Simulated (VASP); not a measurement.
# Sr (Fm-3m) in VASP: a series of runs, part 2 of 2

VASP 6.6.1. Earlier steps stand in the parts before.

## Step 3: Single point, PBE

This run uses another cell than the first one, of 55.04 Å³/atom.

Input file INCAR:

```
ALGO = Normal
EDIFF = 1E-7
ENCUT = 520
GGA = PE
ISIF = 2
ISMEAR = -1
LASPH = True
LCHARG = False
LREAL = False
LWAVE = False
NBANDS = 11
NELM = 80
PREC = Accurate
SIGMA = 0.1
```

Input file KPOINTS:

```
k-points
0
Gamma
  15 15 15
```

Input file POSCAR:

```
Sr
1.0
    0.0000000000      3.0191365063      3.0191365063
    3.0191365063      0.0000000000      3.0191365063
    3.0191365063      3.0191365063      0.0000000000
Sr
1
Direct
    0.0000000000      0.0000000000      0.0000000000
```

Potentials or basis: VASP PAW PBE potentials, release 64 (Sr_sv).

Run with:

```bash
cat potpaw_PBE.64/Sr_sv/POTCAR > POTCAR
mpirun -np 1 vasp_std > vasp.out
```

OUTCAR:

```text
EDIFF = 1E-7
   ENCUT = 520
   GGA = PE
   ISIF = 2
   ISMEAR = -1
   LASPH = True
   LREAL = False
   NELM = 80
   PREC = Accurate

 ion  position               nearest neighbor table
   1  0.000  0.000  0.000-

  LATTYP: Found a face centered cubic cell.
 ALAT       =     6.0382730126

  Lattice vectors:

 A1 = (   0.0000000000,   3.0191365063,   3.0191365063)
 A2 = (   3.0191365063,   0.0000000000,   3.0191365063)
 A3 = (   3.0191365063,   3.0191365063,   0.0000000000)

Analysis of symmetry for initial positions (statically):
=====================================================================
 Subroutine PRICEL returns:
 Original cell was already a primitive cell.

 Routine SETGRP: Setting up the symmetry group for a
 face centered cubic supercell.

 Subroutine GETGRP returns: Found 48 space group operations
 (whereof 48 operations were pure point group operations)
 out of a pool of 48 trial point group operations.

The static configuration has the point symmetry O_h .

Analysis of symmetry for dynamics (positions and initial velocities):
=====================================================================
 Subroutine PRICEL returns:
 Original cell was already a primitive cell.

 Routine SETGRP: Setting up the symmetry group for a
 face centered cubic supercell.

 Subroutine GETGRP returns: Found 48 space group operations
 (whereof 48 operations were pure point group operations)
 out of a pool of 48 trial point group operations.

The dynamic configuration has the point symmetry O_h .

 Subroutine INISYM returns: Found 48 space group operations
 (whereof 48 operations are pure point group operations),
 and found     1 'primitive' translations

----------------------------------------------------------------------------------------

                                     Primitive cell

  volume of cell :      55.0400

  direct lattice vectors                    reciprocal lattice vectors
     0.000000000  3.019136506  3.019136506    -0.165610266  0.165610266  0.165610266
     3.019136506  0.000000000  3.019136506     0.165610266 -0.165610266  0.165610266
     3.019136506  3.019136506  0.000000000     0.165610266  0.165610266 -0.165610266

  length of vectors
     4.269703794  4.269703794  4.269703794     0.286845395  0.286845395  0.286845395

  position of ions in fractional coordinates (direct lattice)
     0.000000000  0.000000000  0.000000000

  ion indices of the primitive-cell ions
   primitive index   ion index
                 1           1

----------------------------------------------------------------------------------------

 KPOINTS: k-points

Automatic generation of k-mesh.
 Grid dimensions read from file:
 generate k-points for:   15   15   15

 Generating k-lattice:

  Cartesian coordinates                     Fractional coordinates (reciprocal lattice)
    -0.011040684  0.011040684  0.011040684     0.066666667  0.000000000  0.000000000
     0.011040684 -0.011040684  0.011040684     0.000000000  0.066666667  0.000000000
     0.011040684  0.011040684 -0.011040684     0.000000000  0.000000000  0.066666667

  Length of vectors
     0.019123026  0.019123026  0.019123026

  Shift w.r.t. Gamma in fractional coordinates (k-lattice)
     0.000000000  0.000000000  0.000000000

 Subroutine IBZKPT returns following result:
 ===========================================

 Found    120 irreducible k-points:

 Following reciprocal coordinates:
            Coordinates               Weight
  0.000000  0.000000  0.000000      1.000000
  0.066667  0.000000  0.000000      8.000000
  0.133333  0.000000  0.000000      8.000000
  0.200000  0.000000  0.000000      8.000000
  0.266667  0.000000  0.000000      8.000000
  0.333333  0.000000  0.000000      8.000000
[... 16 lines left out ...]
  0.133333  0.133333  0.000000      6.000000
  0.200000  0.133333  0.000000     24.000000
 [... further k-points ...]
   k-points           NKPTS =    120   k-points in BZ     NKDIM =    120   number of bands    NBANDS=     11
   number of dos      NEDOS =    301   number of ions     NIONS =      1
   total plane-waves  NPLWV =  32768
   dimension x,y,z NGX =    32 NGY =   32 NGZ =   32
   dimension x,y,z NGXF=    64 NGYF=   64 NGZF=   64
   ions per type =               1
   NGX,Y,Z   is equivalent  to a cutoff of  12.46, 12.46, 12.46 a.u.
   NGXF,Y,Z  is equivalent  to a cutoff of  24.92, 24.92, 24.92 a.u.
 SYSTEM =  unknown system
   PREC   = accura    normal or accurate (medium, high low for compatibility)
   ISTART =      0    job   : 0-new  1-cont  2-samecut
   ICHARG =      2    charge: 1-file 2-atom 10-const
   ISPIN  =      1    spin polarized calculation?
   LNONCOLLINEAR =      F non collinear calculations
   LSORBIT =      F    spin-orbit coupling
   LASPH  =      T    aspherical Exc in radial PAW
   ENCUT  =  520.0 eV  38.22 Ry    6.18 a.u.   7.94  7.94  7.94*2*pi/ulx,y,z
   NELM   =     80;   NELMIN=  2; NELMDL= -5     # of ELM steps
   EDIFF  = 0.1E-06   stopping-criterion for ELM
   LREAL  =      F    real-space projection
   EDIFFG = 0.1E-05   stopping-criterion for IOM
   NSW    =      0    number of steps for IOM
   IBRION =     -1    ionic relax: 0-MD 1-quasi-New 2-CG
   NFREE  =      0    steps in history (QN), initial steepest desc. (CG)
   ISIF   =      2    stress and relaxation
   ISYM   =      2    0-nonsym 1-usesym 2-fastsym
   POTIM  = 0.5000    time-step for ionic-motion
   TEBEG  =    0.0;   TEEND  =   0.0 temperature during run
   PSTRESS=    0.0 pullay stress
   NELECT =      10.0000    total number of electrons
   NUPDOWN=      -1.0000    fix difference up-down
   EMIN   =  10.00;   EMAX   =-10.00  energy-range for DOS
   EFERMI =   0.00;   METHOD = LEGACY
   ISMEAR =    -1;   SIGMA  =   0.10  broadening in eV -4-tet -1-fermi 0-gaus
   EFERMI_NEDOS =   21; number of points for ismear=-14 and -15
   IALGO  =     38    algorithm
   IMIX   =      4    mixing-type and parameters
     AMIX     =   0.40;   BMIX     =  1.00
     AMIX_MAG =   1.60;   BMIX_MAG =  1.00
  volume/ion in A,a.u.               =      55.04       371.43
  Fermi-wavevector in a.u.,A,eV,Ry     =   0.927218  1.752189 11.697393  0.859734
  Thomas-Fermi vector in A             =   2.053265
   LORBIT       =      0    0 simple, 1 ext, 2 COOP (PROOUT), +10 PAW based schemes
   GGA     = PE    functional components
   LHFCALC =     F    Hartree Fock is set to
   AEXX    =    0.0000 exact exchange contribution
   IVDW    =     0    specifies the selected vdW correction
   LEPSILON=     F    determine dielectric tensor
   LRPA    =     F    only Hartree local field effects (RPA)
 non-spin polarized calculation
  energy-cutoff  :      520.00
  volume of cell :       55.04
 maximum number of plane-waves:      1496
   NGX = 15   NGY = 15   NGZ = 15

 number of electron      10.0000000 magnetization

 Free energy of the ion-electron system (eV)
  ---------------------------------------------------
  ext. energy  EPLUGINS =         0.00000000
  ---------------------------------------------------
  free energy    TOTEN  =        -1.65920864 eV

  energy without entropy =       -1.61651743  energy(sigma->0) =       -1.63786304

 E-fermi :   1.5611     XC(G=0):  -7.3477

 val. band max:        1.5574570987   @ k =  -0.3333   0.4000   0.0667
 cond. band min:       1.5691270750   @ k =  -0.3333   0.4000   0.1333
 fundamental gap:      0.0116699763
 Fermi energy:         1.5611365064

 k-point     1 :       0.0000    0.0000    0.0000
  band No.  band energies     occupation
      1     -35.0386      2.00000
      2     -16.9268      2.00000
      3     -16.9268      2.00000
      4     -16.9268      2.00000
      5      -2.0632      2.00000
      6       3.9238      0.00000
      7       3.9238      0.00000
      8       3.9238      0.00000
      9       5.3895      0.00000
     10       5.3895      0.00000
     11       8.6814      0.00000
[... 309 lines left out ...]
 k-point    24 :       0.2000    0.1333    0.0000
  band No.  band energies     occupation
      1     -35.0337      2.00000
      2     -16.9821      2.00000
      3     -16.9446      2.00000
      4     -16.9430      2.00000
      5      -1.4393      2.00000
      6       3.1753      0.00000
      7       4.1428      0.00000
      8       4.2068      0.00000
      9       4.5803      0.00000
     10       5.6004      0.00000
     11       9.7179      0.00000

 [... further k-points ...]

------------------------ aborting loop because EDIFF is reached ----------------------------------------

  FORCE on cell =-STRESS in cart. coord.  units (eV):
  Direction    XX          YY          ZZ          XY          YZ          ZX
  --------------------------------------------------------------------------------------
  -------------------------------------------------------------------------------------
  Total        0.0034172      0.0034172      0.0034172      0.0000000      0.0000000     -0.0000000
  in kB        0.0994738      0.0994738      0.0994738      0.0000000      0.0000000     -0.0000000
  external PRESSURE =       0.0994738 kB  Pullay stress =       0.0000000 kB

 VOLUME and BASIS-vectors are now :
 -----------------------------------------------------------------------------
  energy-cutoff  :      520.00
  volume of cell :       55.04
      direct lattice vectors                 reciprocal lattice vectors
     0.000000000  3.019136506  3.019136506    -0.165610266  0.165610266  0.165610266
     3.019136506  0.000000000  3.019136506     0.165610266 -0.165610266  0.165610266
     3.019136506  3.019136506  0.000000000     0.165610266  0.165610266 -0.165610266

 POSITION                                       TOTAL-FORCE (eV/Angst)
 -----------------------------------------------------------------------------------
      0.00000      0.00000      0.00000         0.000000      0.000000      0.000000
 -----------------------------------------------------------------------------------
    total drift:                                0.000000      0.000000      0.000000

  FREE ENERGIE OF THE ION-ELECTRON SYSTEM (eV)
  ---------------------------------------------------
  free  energy   TOTEN  =        -1.6592086443 eV

  energy  without entropy=       -1.6165174274  energy(sigma->0) =       -1.63786304
```

It took 23 s on 1 thread of Intel Xeon 8481C, shared host; peak memory 0.22 GiB.

Results:

* Free energy: -1.6592 eV
* Pressure: 0.0 GPa
* Band gap on the k mesh: zero (bands 5 and 6 overlap by 0.04 eV)

The gap in the log of VASP goes by the Fermi energy; the results here count the filled bands.